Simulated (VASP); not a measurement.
A run of VASP 6.6.1 is set up as follows.

Contents of INCAR:

```
SYSTEM = Hf3N3F
PREC = Accurate
ENCUT = 520
EDIFF = 1E-6
ISMEAR = 0
SIGMA = 0.1
LREAL = .False.
LASPH = .True.
NELM = 120
ALGO = Normal
ISIF = 2
LWAVE = .False.
LCHARG = .False.
LDIPOL = .True.
IDIPOL = 3
DIPOL = 0.5 0.5 0.486
GGA = PS
NBANDS = 35
GGA_COMPAT = .False.
NELMDL = -8
```

The input KPOINTS:

```
Automatic mesh
0
Gamma
  9 9 1
  0 0 0
```

The input POSCAR:

```
Hf3N3F
1.0
    3.1830776028      0.0000000000      0.0000000000
   -1.5915388014      2.7566260662      0.0000000000
    0.0000000000      0.0000000000     25.4974299488
N Hf F
3 3 1
Direct
    0.3333333333      0.6666666667      0.3333669321
    0.0000000000      0.0000000000      0.4352976751
    0.6654945622      0.3309891244      0.5370183388
    0.6666666666      0.3333333333      0.3843323037
    0.3328172770      0.6656345539      0.4867396235
   -0.0017309534     -0.0034619067      0.5876995537
    0.6640849101      1.3281698201      0.6408144348
```

Potentials or basis: VASP PAW PBE potentials, release 64 (N, Hf_pv, F).

Run with:

```console
$ cat potpaw_PBE.64/N/POTCAR potpaw_PBE.64/Hf_pv/POTCAR potpaw_PBE.64/F/POTCAR > POTCAR
$ mpirun -np 1 vasp_std > vasp.out
```

(1) What does it give for the largest force?

(2) What does it give for the band gap on the k mesh?

## Answers

(1) 7.164 eV/Å.

(2) 0.24 eV (least direct gap 0.26 eV).

Caveat: the PAW data sets were made with another functional, which shifts forces and pressure a little; spin-orbit coupling is left out, which moves the levels of the heavy elements.

The PBEsol single point behind this (7 atoms in its input) took 9.2 min of wall time on one MPI rank of Intel Xeon (Emerald Rapids). The host was shared with other jobs.
